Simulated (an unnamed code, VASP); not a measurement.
One calculation of ZrC, two programs

```
Zr C
1.0
     0.00000    2.33465    2.33465
     2.33465    0.00000    2.33465
     2.33465    2.33465    0.00000
Zr C
1 1
Direct
  0.50000 0.50000 0.50000
  0.00000 0.00000 0.00000
```

Alike in both runs: task single point; functional PBEsol; k mesh 14 × 14 × 14; occupations fermi-dirac, width 0.1 eV; non-collinear spin, spin-orbit coupling.

|  | VASP | unnamed code |
| --- | --- | --- |
| version | VASP 6.6.1 | unnamed code |
| potentials or method | VASP PAW PBE potentials, release 64 (Zr_sv, C), cutoff 520 eV | all-electron LAPW |

```csv
,VASP,unnamed code,unnamed code less VASP
pressure (GPa),0.3,0.0,-0.32
```

VASP's potentials were made for PBE, not for PBEsol. The unnamed code ran all-electron here, and VASP with PAW potentials. The unnamed code's warnings: optics on partly filled bands.

Time and hardware:

- unnamed code: 8.4 min of wall time on 1 thread of an Arm Neoverse V2, started by `dft run input.yaml --threads 1 --pin off --max-ram 3072MiB --backend cpu --events-out ev --progress --plain --runs-dir out`.

Each time is that of a single run on a shared host, so it is rough. A time includes anything else that the run computed. The unnamed code was a development build.
